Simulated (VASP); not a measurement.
# YbMg2Ga2 in VASP: single point with PBE

Aim: the single point of YbMg2Ga2 with PBE.

All numbers are computed with VASP 6.6.1; they aren't measurements. Logs are shortened: lines on timing, memory, paths and dates and some standing lists are left out, and cuts for length are marked.

**1. The cell of the first run**

The typed cell holds 5 atoms: a = 4.308 Å, b = 4.308 Å, c = 7.177 Å, α = 90.00°, β = 90.00°, γ = 120.00°.

**2. Single point, PBE**

Contents of INCAR:

```
SYSTEM = YbMg2Ga2
PREC = Accurate
ENCUT = 520
EDIFF = 1E-6
ISMEAR = 0
SIGMA = 0.0128
LREAL = .False.
LASPH = .True.
NELM = 100
ALGO = Normal
ISIF = 2
LWAVE = .False.
LCHARG = .True.
GGA = PE
LELF = .True.
LVHAR = .True.
NBANDS = 35
```

Contents of KPOINTS:

```
regular mesh
0
Gamma
  6 6 4
  0 0 0
```

Contents of POSCAR:

```
YbMg2Ga2
1.0
    4.3079150000      0.0000000000      0.0000000000
   -2.1539570000      3.7307640000      0.0000000000
    0.0000000000      0.0000000000      7.1768030000
Mg Ga Yb
2 2 1
Direct
    0.3333000000      0.6667000000      0.6286000000
    0.6667000000      0.3333000000      0.3714000000
    0.3333000000      0.6667000000      0.2571000000
    0.6667000000      0.3333000000      0.7429000000
    0.0000000000      0.0000000000      0.0000000000
```

Potentials or basis: VASP PAW PBE potentials, release 64 (Mg, Ga_d, Yb).

On the command line:

```console
> cat potpaw_PBE.64/Mg/POTCAR potpaw_PBE.64/Ga_d/POTCAR potpaw_PBE.64/Yb/POTCAR > POTCAR
> mpirun -np 1 vasp_std > vasp.out
```

OUTCAR:

```text
SYSTEM = YbMg2Ga2
   PREC = Accurate
   ENCUT = 520
   EDIFF = 1E-6
   ISMEAR = 0
   LREAL = .False.
   LASPH = .True.
   NELM = 100
   ISIF = 2
   GGA = PE

 ion  position               nearest neighbor table
   1  0.333  0.667  0.629-   4 2.62   4 2.62   4 2.62   3 2.67   2 3.10   2 3.10   2 3.10   5 3.65
                             5 3.65   5 3.65
   2  0.667  0.333  0.371-   3 2.62   3 2.62   3 2.62   4 2.67   1 3.10   1 3.10   1 3.10   5 3.65
                             5 3.65   5 3.65
   3  0.333  0.667  0.257-   2 2.62   2 2.62   2 2.62   1 2.67   5 3.10   5 3.10   5 3.10
   4  0.667  0.333  0.743-   1 2.62   1 2.62   1 2.62   2 2.67   5 3.10   5 3.10   5 3.10
   5  0.000  0.000  0.000-   3 3.10   4 3.10   3 3.10   4 3.10   4 3.10   3 3.10   1 3.65   2 3.65
                             1 3.65   2 3.65   1 3.65   2 3.65

  LATTYP: Found a hexagonal cell.
 ALAT       =     4.3079150000
 C/A-ratio  =     1.6659574295

  Lattice vectors:

 A1 = (   4.3079150000,   0.0000000000,   0.0000000000)
 A2 = (  -2.1539570000,   3.7307640000,   0.0000000000)
 A3 = (   0.0000000000,   0.0000000000,   7.1768030000)

Analysis of symmetry for initial positions (statically):
=====================================================================
 Subroutine PRICEL returns:
 Original cell was already a primitive cell.

 Routine SETGRP: Setting up the symmetry group for a
 hexagonal supercell.

 Subroutine GETGRP returns: Found  4 space group operations
 (whereof  4 operations were pure point group operations)
 out of a pool of 24 trial point group operations.

The static configuration has the point symmetry C_2h.

Analysis of symmetry for dynamics (positions and initial velocities):
=====================================================================
 Subroutine PRICEL returns:
 Original cell was already a primitive cell.

 Routine SETGRP: Setting up the symmetry group for a
 hexagonal supercell.

 Subroutine GETGRP returns: Found  4 space group operations
 (whereof  4 operations were pure point group operations)
 out of a pool of 24 trial point group operations.

The dynamic configuration has the point symmetry C_2h.

 Subroutine INISYM returns: Found  4 space group operations
 (whereof  4 operations are pure point group operations),
 and found     1 'primitive' translations

----------------------------------------------------------------------------------------

                                     Primitive cell

  volume of cell :     115.3442

  direct lattice vectors                    reciprocal lattice vectors
     4.307915000  0.000000000  0.000000000     0.232130857  0.134020775  0.000000000
    -2.153957000  3.730764000  0.000000000     0.000000000  0.268041613  0.000000000
     0.000000000  0.000000000  7.176803000     0.000000000  0.000000000  0.139337808

  length of vectors
     4.307915000  4.307914900  7.176803000     0.268041607  0.268041613  0.139337808

  position of ions in fractional coordinates (direct lattice)
     0.333300000  0.666700000  0.628600000
     0.666700000  0.333300000  0.371400000
     0.333300000  0.666700000  0.257100000
     0.666700000  0.333300000  0.742900000
     0.000000000  0.000000000  0.000000000

  ion indices of the primitive-cell ions
   primitive index   ion index
                 1           1
                 2           2
                 3           3
                 4           4
                 5           5

----------------------------------------------------------------------------------------

 KPOINTS: regular mesh

Automatic generation of k-mesh.
 Grid dimensions read from file:
 generate k-points for:    6    6    4

 Generating k-lattice:

  Cartesian coordinates                     Fractional coordinates (reciprocal lattice)
     0.038688476  0.022336796  0.000000000     0.166666667  0.000000000  0.000000000
     0.000000000  0.044673602  0.000000000     0.000000000  0.166666667  0.000000000
     0.000000000  0.000000000  0.034834452     0.000000000  0.000000000  0.250000000

  Length of vectors
     0.044673601  0.044673602  0.034834452

  Shift w.r.t. Gamma in fractional coordinates (k-lattice)
     0.000000000  0.000000000  0.000000000

 Subroutine IBZKPT returns following result:
 ===========================================

 Found     47 irreducible k-points:

 Following reciprocal coordinates:
            Coordinates               Weight
  0.000000  0.000000  0.000000      1.000000
  0.166667  0.000000  0.000000      4.000000
 -0.166667  0.166667  0.000000      2.000000
  0.333333  0.000000  0.000000      4.000000
 -0.333333  0.333333  0.000000      2.000000
  0.500000 -0.000000  0.000000      2.000000
[... 16 lines left out ...]
  0.500000 -0.000000  0.250000      4.000000
  0.500000  0.500000  0.250000      2.000000
 [... further k-points ...]
   k-points           NKPTS =     47   k-points in BZ     NKDIM =     47   number of bands    NBANDS=     35
   number of dos      NEDOS =    301   number of ions     NIONS =      5
   total plane-waves  NPLWV =  55296
   dimension x,y,z NGX =    32 NGY =   32 NGZ =   54
   dimension x,y,z NGXF=    64 NGYF=   64 NGZF=  108
   ions per type =               2   2   1
   NGX,Y,Z   is equivalent  to a cutoff of  12.35, 12.35, 12.51 a.u.
   NGXF,Y,Z  is equivalent  to a cutoff of  24.70, 24.70, 25.02 a.u.
 SYSTEM =  YbMg2Ga2
   PREC   = accura    normal or accurate (medium, high low for compatibility)
   ISTART =      0    job   : 0-new  1-cont  2-samecut
   ICHARG =      2    charge: 1-file 2-atom 10-const
   ISPIN  =      1    spin polarized calculation?
   LNONCOLLINEAR =      F non collinear calculations
   LSORBIT =      F    spin-orbit coupling
   LASPH  =      T    aspherical Exc in radial PAW
   ENCUT  =  520.0 eV  38.22 Ry    6.18 a.u.   8.01  8.01 13.34*2*pi/ulx,y,z
   NELM   =    100;   NELMIN=  2; NELMDL= -5     # of ELM steps
   EDIFF  = 0.1E-05   stopping-criterion for ELM
   LREAL  =      F    real-space projection
   EDIFFG = 0.1E-04   stopping-criterion for IOM
   NSW    =      0    number of steps for IOM
   IBRION =     -1    ionic relax: 0-MD 1-quasi-New 2-CG
   NFREE  =      0    steps in history (QN), initial steepest desc. (CG)
   ISIF   =      2    stress and relaxation
   ISYM   =      2    0-nonsym 1-usesym 2-fastsym
   POTIM  = 0.5000    time-step for ionic-motion
   TEBEG  =    0.0;   TEEND  =   0.0 temperature during run
   PSTRESS=    0.0 pullay stress
   NELECT =      54.0000    total number of electrons
   NUPDOWN=      -1.0000    fix difference up-down
   EMIN   =  10.00;   EMAX   =-10.00  energy-range for DOS
   EFERMI =   0.00;   METHOD = LEGACY
   ISMEAR =     0;   SIGMA  =   0.01  broadening in eV -4-tet -1-fermi 0-gaus
   EFERMI_NEDOS =   21; number of points for ismear=-14 and -15
   IALGO  =     38    algorithm
   IMIX   =      4    mixing-type and parameters
     AMIX     =   0.40;   BMIX     =  1.00
     AMIX_MAG =   1.60;   BMIX_MAG =  1.00
  volume/ion in A,a.u.               =      23.07       155.68
  Fermi-wavevector in a.u.,A,eV,Ry     =   1.271181  2.402184 21.985675  1.615901
  Thomas-Fermi vector in A             =   2.404128
   LORBIT       =      0    0 simple, 1 ext, 2 COOP (PROOUT), +10 PAW based schemes
   GGA     = PE    functional components
   LHFCALC =     F    Hartree Fock is set to
   AEXX    =    0.0000 exact exchange contribution
   IVDW    =     0    specifies the selected vdW correction
   LEPSILON=     F    determine dielectric tensor
   LRPA    =     F    only Hartree local field effects (RPA)
 non-spin polarized calculation
 Gauss-broadening in eV      SIGMA  =   0.01
  energy-cutoff  :      520.00
  volume of cell :      115.34
 maximum number of plane-waves:      3132
   NGX = 17   NGY = 17   NGZ = 27

 number of electron      54.0000003 magnetization

 Free energy of the ion-electron system (eV)
  ---------------------------------------------------
  ext. energy  EPLUGINS =         0.00000000
  ---------------------------------------------------
  free energy    TOTEN  =       -12.63640134 eV

  energy without entropy =      -12.63601924  energy(sigma->0) =      -12.63621029

 E-fermi :   2.8534     XC(G=0):  -9.6202

 val. band max:        2.8478189810   @ k =  -0.1667   0.3333   0.5000
 cond. band min:       2.8648718064   @ k =  -0.1667   0.1667   0.5000
 fundamental gap:      0.0170528254
 Fermi energy:         2.8534130331

 k-point     1 :       0.0000    0.0000    0.0000
  band No.  band energies     occupation
      1     -48.6698      2.00000
      2     -20.9778      2.00000
      3     -20.9403      2.00000
      4     -20.9402      2.00000
      5     -11.6789      2.00000
      6     -11.6789      2.00000
[... 27 lines left out ...]
     34       6.8657      0.00000
     35       6.8665      0.00000

 k-point     2 :       0.1667    0.0000    0.0000
  band No.  band energies     occupation
      1     -48.6695      2.00000
      2     -20.9755      2.00000
      3     -20.9548      2.00000
      4     -20.9438      2.00000
      5     -11.6778      2.00000
      6     -11.6763      2.00000
[... 27 lines left out ...]
     34       7.5157      0.00000
     35       7.5928      0.00000

 k-point     3 :      -0.1667    0.1667    0.0000
  band No.  band energies     occupation
      1     -48.6695      2.00000
      2     -20.9755      2.00000
      3     -20.9547      2.00000
      4     -20.9439      2.00000
      5     -11.6778      2.00000
      6     -11.6764      2.00000
[... 27 lines left out ...]
     34       7.5153      0.00000
     35       7.5929      0.00000
[... 723 lines left out ...]
 k-point    23 :       0.5000   -0.0000    0.2500
  band No.  band energies     occupation
      1     -48.6687      2.00000
      2     -20.9980      2.00000
      3     -20.9684      2.00000
      4     -20.9544      2.00000
      5     -11.6814      2.00000
      6     -11.6733      2.00000
[... 27 lines left out ...]
     34       7.6471      0.00000
     35       7.9953      0.00000

 k-point    24 :       0.5000    0.5000    0.2500
  band No.  band energies     occupation
      1     -48.6687      2.00000
      2     -20.9979      2.00000
      3     -20.9684      2.00000
      4     -20.9545      2.00000
      5     -11.6814      2.00000
      6     -11.6733      2.00000
[... 27 lines left out ...]
     34       7.6474      0.00000
     35       7.9943      0.00000

 [... further k-points ...]

------------------------ aborting loop because EDIFF is reached ----------------------------------------

  FORCE on cell =-STRESS in cart. coord.  units (eV):
  Direction    XX          YY          ZZ          XY          YZ          ZX
  --------------------------------------------------------------------------------------
  -------------------------------------------------------------------------------------
  Total        3.0022752      2.9994184      3.0459851     -0.0024738     -0.0000611      0.0001058
  in kB       41.7027934     41.6631122     42.3099417     -0.0343627     -0.0008487      0.0014699
  external PRESSURE =      41.8919491 kB  Pullay stress =       0.0000000 kB

 VOLUME and BASIS-vectors are now :
 -----------------------------------------------------------------------------
  energy-cutoff  :      520.00
  volume of cell :      115.34
      direct lattice vectors                 reciprocal lattice vectors
     4.307915000  0.000000000  0.000000000     0.232130857  0.134020775  0.000000000
    -2.153957000  3.730764000  0.000000000     0.000000000  0.268041613  0.000000000
     0.000000000  0.000000000  7.176803000     0.000000000  0.000000000  0.139337808

 POSITION                                       TOTAL-FORCE (eV/Angst)
 -----------------------------------------------------------------------------------
     -0.00022      2.48730      4.51134         0.002191     -0.001265      0.260591
      2.15417      1.24346      2.66546        -0.002191      0.001265     -0.260591
     -0.00022      2.48730      1.84516         0.002084     -0.001203     -0.903072
      2.15417      1.24346      5.33165        -0.002084      0.001203      0.903072
      0.00000      0.00000      0.00000         0.000000      0.000000      0.000000
 -----------------------------------------------------------------------------------
    total drift:                               -0.000000      0.000000      0.000000

  FREE ENERGIE OF THE ION-ELECTRON SYSTEM (eV)
  ---------------------------------------------------
  free  energy   TOTEN  =       -12.6364013396 eV

  energy  without entropy=      -12.6360192445  energy(sigma->0) =      -12.63621029
```

Run time: 8.9 min. Hardware: 1 thread of Intel Xeon 6975P-C, shared host; peak memory 0.38 GiB.

What came out:

```
Free energy            : -12.6364 eV
Pressure               : 4.2 GPa
Largest force          : 0.903 eV/Å
Band gap on the k mesh : zero (band 27 reaches 5.09 eV, above the bottom of band 28 at 2.52 eV)
```

Forces on the atoms (eV/Å):
```
Mg   0.002 -0.001  0.261
Mg  -0.002  0.001 -0.261
Ga   0.002 -0.001 -0.903
Ga  -0.002  0.001  0.903
Yb   0.000  0.000  0.000
```

Levels at points of the mesh, in eV from the Fermi level:
| k point | band 24 | band 25 | band 26 | band 27 | band 28 | band 29 | band 30 | band 31 |
| --- | --- | --- | --- | --- | --- | --- | --- | --- |
| (0.00, 0.00, 0.00) | -0.32 | 0.46 | 0.46 | 2.24 | 2.38 | 2.38 | 2.56 | 3.19 |
| (0.50, 0.00, 0.00) | -0.36 | -0.35 | -0.34 | -0.31 | 0.07 | 0.40 | 1.27 | 3.53 |
| (0.50, 0.50, 0.00) | -0.36 | -0.35 | -0.34 | -0.31 | 0.07 | 0.40 | 1.27 | 3.53 |
| (0.00, 0.00, 0.50) | -0.32 | -0.25 | 0.80 | 0.80 | 1.52 | 1.52 | 2.95 | 2.95 |
| (0.50, 0.00, 0.50) | -0.37 | -0.36 | -0.35 | -0.32 | 0.81 | 1.06 | 1.35 | 2.54 |
| (0.50, 0.50, 0.50) | -0.37 | -0.36 | -0.35 | -0.32 | 0.81 | 1.06 | 1.35 | 2.54 |

Caveat: spin-orbit coupling is left out, which moves the levels of the heavy elements; without U or exact exchange the f levels are misplaced, which can close gaps and shift moments and volumes.
